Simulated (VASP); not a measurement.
A run of VASP 6.6.1 is set up as follows.

The input INCAR:

```
SYSTEM = MnNbB3
PREC     = Accurate       ! precision mode
ENCUT    = 500            ! plane-wave cutoff, eV
EDIFF    = 1E-6           ! SCF threshold, eV
ISMEAR   = 0              ! smearing method
SIGMA    = 0.1            ! smearing width, eV
LREAL    = .FALSE.        ! projectors in reciprocal space
LASPH    = .TRUE.         ! aspherical terms in the spheres
NELM     = 200            ! most SCF steps
ALGO     = Normal         ! electronic algorithm
ISIF     = 2              ! what is computed and relaxed
LWAVE    = .FALSE.        ! write WAVECAR
LCHARG   = .FALSE.        ! write CHGCAR
ISPIN    = 2              ! spin polarisation
MAGMOM   = 0.3 0 0 0 0    ! initial moments
LORBIT   = 11             ! projections on sites
LMAXMIX  = 4              ! l up to which the mixer works
GGA      = PE             ! functional
NBANDS   = 30             ! bands
GGA_COMPAT= .FALSE.
```

KPOINTS

```
regular mesh
0
G
  12 12 8
  0 0 0
```

The input POSCAR:

```
MnNbB3
1.0
    3.4229377931      0.0000000000      0.0000000000
   -1.7114688966      2.9643510844      0.0000000000
    0.0000000000      0.0000000000      4.5902139178
Mn Nb B
1 1 3
Direct
    0.3333333333      0.6666666667      0.5000000000
    0.6666666667      0.3333333333      0.0000000000
    0.0000000000      0.0000000000      0.6937148391
    0.0000000000      0.0000000000      0.3062851609
    0.6666666667      0.3333333333      0.5000000000
```

Potentials or basis: VASP PAW PBE potentials, release 64 (Mn_pv, Nb_sv, B).

The run is started by

```bash
$ cat potpaw_PBE.64/Mn_pv/POTCAR potpaw_PBE.64/Nb_sv/POTCAR potpaw_PBE.64/B/POTCAR > POTCAR
$ mpirun -np 1 vasp_std > vasp.out
```

Question: What does it give for the net moment?

Answer: 0.00 μB per cell.

Question: What does it give for the pressure?

Answer: -0.1 GPa.

Question: Estimate the largest force.

Answer: 0.023 eV/Å.

Forces on the atoms (eV/Å):
```
Mn   0.000  0.000  0.000
Nb   0.000  0.000  0.000
B    0.000  0.000  0.023
B    0.000  0.000 -0.023
B    0.000  0.000  0.000
```

Timing: the PBE single point behind this (5 atoms in its input) took 9.8 min of wall time on one MPI rank of Intel Xeon 8259CL. The host was shared with other jobs, which can slow a run.
